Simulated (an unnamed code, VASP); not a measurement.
One calculation of Cr, two programs

INCAR

```
ALGO     = Normal         # electronic algorithm
EDIFF    = 1E-6           # SCF threshold, eV
EDIFFG   = -0.05          # ionic threshold
ENCUT    = 600            # plane-wave cutoff, eV
GGA      = PS             # functional
IBRION   = 2              # ionic algorithm
ISIF     = 3              # what is computed and relaxed
ISMEAR   = 0              # smearing method
ISPIN    = 2              # spin polarisation
LASPH    = True           # aspherical terms in the spheres
LCHARG   = False          # write CHGCAR
LMAXMIX  = 4              # l up to which the mixer works
LORBIT   = 11             # projections on sites
LREAL    = False          # projectors in reciprocal space
LWAVE    = False          # write WAVECAR
MAGMOM   = 0.95 0.95      # initial moments
NELM     = 150            # most SCF steps
NSW      = 100            # ionic steps
PREC     = Accurate       # precision mode
SIGMA    = 0.1            # smearing width, eV
```

Contents of KPOINTS:

```
k-points
0
Gamma
  12 12 4
```

File POSCAR:

```
Cr
1.0
    2.7140000000      0.0000000000      0.0000000000
   -1.3570000000      2.3503929459      0.0000000000
    0.0000000000      0.0000000000      4.4100000000
Cr
2
Direct
    0.3333333333      0.6666666667      0.2500000000
    0.6666666667      0.3333333333      0.7500000000
```

Input for the unnamed code:

```yaml
crystal:
  lattice:
    - [2.714, 0.0, 0.0]
    - [-1.357, 2.3503929459, 0.0]
    - [0.0, 0.0, 4.41]
  atoms:
    - { symbol: Cr, position: [0.3333333333, 0.6666666667, 0.25], spin: 0.95 }
    - { symbol: Cr, position: [0.6666666667, 0.3333333333, 0.75], spin: 0.95 }
basis:
  ecutwfc: 420
kpoints:
  mp_grid: { grid: [12, 12, 4] }
hamiltonian:
  xc: pbesol
scf:
  occupations: { method: gaussian, width: 0.1 }
output:
  forces: true
  stress: true
  eigenvalues: true
  populations: true
magnetization:
  spin_polarized: true
relax:
  adjacent_minimum: "off"
  f_tol: 0.05
  max_steps: 80
  cell: { stress_tol: 0.5 }
```

Alike in both runs: task relaxation of cell and atoms; functional PBEsol; k mesh 12 × 12 × 4; occupations gaussian, width 0.1 eV; collinear spin.

|  | VASP | unnamed code |
| --- | --- | --- |
| version | VASP 6.6.1 | unnamed code |
| potentials or method | VASP PAW PBE potentials, release 64 (Cr_pv), cutoff 600 eV | scalar-relativistic, plane waves, PAW |
| valence electrons in the cell | 24 | 28 |

```tsv
	VASP	unnamed code	unnamed code less VASP
gap on the k mesh at the Fermi level, each at its own relaxed structure (eV)	none	none	-
net moment per atom (μB)	0.00	0.00	0.000
relaxed volume (Å³/atom)	11.44	11.47	+0.031
relaxed cell length with the largest relative difference (Å)	2.449	2.452	+0.0035
```

VASP's potentials were made for PBE, not for PBEsol. A gap of «none» marks a metal or a gap that the smearing closes. VASP's potentials hold 24 valence electrons a cell and the unnamed code's 28, so a difference there can come from the potentials and not from the codes. The unnamed code's warnings: seeded moment not kept.

Noted on VASP's run: the volume moved by over 15 %.

Run times:

- unnamed code: 30 s of wall time on 1 thread of an Intel Xeon Platinum 8259CL (Skylake/Cascade Lake), started by `dft run input.yaml --threads 1 --pin off --max-ram 2560MiB --backend cpu --events-out ev --progress --plain --runs-dir out`.

Each run was timed once on a shared host, so it is rough. The unnamed code's time covers its whole relaxation, of 7 steps. The unnamed code was a development build.
